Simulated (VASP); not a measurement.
A run of VASP 6.6.1 is set up as follows.

INCAR

```
PREC = Accurate ; ENCUT = 600
EDIFF = 1E-6 ; ISMEAR = 0
SIGMA = 0.1 ; LREAL = F
LASPH = T ; NELM = 200
ALGO = Normal ; ISIF = 2
LWAVE = F ; LCHARG = F
ISPIN = 2 ; MAGMOM = 0 1 1 1 0 0 0 0
LORBIT = 11 ; LMAXMIX = 4
GGA = PE ; NBANDS = 48
GGA_COMPAT = F
```

Contents of KPOINTS:

```
regular mesh
0
Gamma
  6 6 2
```

File POSCAR:

```
ZrTi3N4
1.0
    3.2332846900      0.0000000000      0.0000000000
   -1.6166423500      2.8001066800      0.0000000000
    0.0000000000      0.0000000000     11.1389499900
Zr Ti N
1 3 4
Direct
    0.6666666700      0.3333333300      0.5000000000
    0.3333333300      0.6666666700      0.7500000000
    0.3333333300      0.6666666700      0.2500000000
    0.6666666700      0.3333333300      0.0000000000
    0.0000000000      0.0000000000      0.6250000000
    0.0000000000      0.0000000000      0.1250000000
    0.0000000000      0.0000000000      0.8750000000
    0.0000000000      0.0000000000      0.3750000000
```

Potentials or basis: VASP PAW PBE potentials, release 64 (Zr_sv, Ti_sv, N).

The run is started by

```console
$ cat potpaw_PBE.64/Zr_sv/POTCAR potpaw_PBE.64/Ti_sv/POTCAR potpaw_PBE.64/N/POTCAR > POTCAR
$ mpirun -np 1 vasp_std > vasp.out
```

Problem. What does it give for the pressure?

Solution. -33.6 GPa.

Problem. Predict the site moments.

Solution. Zr +0.06; Ti -0.07, +0.22 (each value once); N +0.00, -0.00 (each value once) μB.

Problem. What does it give for the net moment?

Solution. 0.23 μB per cell.

Problem. What does it give for the largest force?

Solution. 0.696 eV/Å.

Forces in eV/Å, atoms in the order of the input:
```
Zr   0.000  0.000  0.000
Ti   0.000  0.000  0.349
Ti   0.000  0.000 -0.349
Ti   0.000  0.000  0.000
N    0.000  0.000  0.696
N    0.000  0.000 -0.020
N    0.000  0.000  0.020
N    0.000  0.000 -0.696
```

Caveat: the k points lie up to 0.37 Å⁻¹ apart.

Run time: the PBE single point behind this (8 atoms in its input) took 5.8 min on one MPI rank of virtual AMD Turin. The host was shared, so the time is rough.
